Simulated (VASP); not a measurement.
Runs of VASP 6.6.1 on VN. Symmetry: Fm-3m, No. 225, cubic system. The conventional cell has a = 4.128 Å, b = 4.128 Å, c = 4.128 Å, α = 90.00°, β = 90.00°, γ = 90.00°. V (site symmetry m-3m) has 6 N at 2.06 Å within 2.7 Å. Within 2.7 Å of N (site symmetry m-3m) lie 6 V at 2.06 Å. 

```csv
task,level,potentials or basis,U,cell,gap on the mesh (eV),pressure (GPa),moment (μB)
relaxation of the atoms,PBE,"VASP PAW PBE potentials, release 64 (V_sv, N)",-,atoms relaxed,none,-1.7,0.00
electric field gradients,LDA,"VASP PAW LDA potentials, release 64 (V_sv, N)",-,as given,none,-19.1,0.00
electric field gradients,PBE+U,"VASP PAW PBE potentials, release 64 (V_sv, N)",V d U = 8.0 eV,as given,none,55.5,(a)
electric field gradients,PBEsol,"VASP PAW PBE potentials, release 64 (V_sv, N)",-,as given,none,-12.0,0.00
```

Alike in all rows: spin collinear, ferromagnetic start; k mesh 19 × 19 × 19; cutoff (eV) 520; smearing fermi-dirac 0.05 eV.

Task: Fill in the values left out.

Result: (a) 2.00.

Caveats: the moments typed at the start vanished in this run (at least some runs); the cell stands under tension (at least some runs); the relaxation stopped at its first step, so nothing moved (at least some runs); the cell stands under pressure (at least some runs); the PAW data sets were made with another functional, which shifts forces and pressure a little (at least some runs).

A gap of «none» marks levels without a gap at the run's occupations.

Cost: 4 timed runs behind this (inputs of 2 atoms) needed 62 s to 5.6 min of wall time each, on 1 to 4 MPI ranks of virtual AMD Turin. Of these: PBE relaxation, 62 s on 4 MPI ranks. Launch command of the longest: `mpirun -np 1 vasp_std > vasp.out`. The hosts were shared with other jobs, which can slow a run.
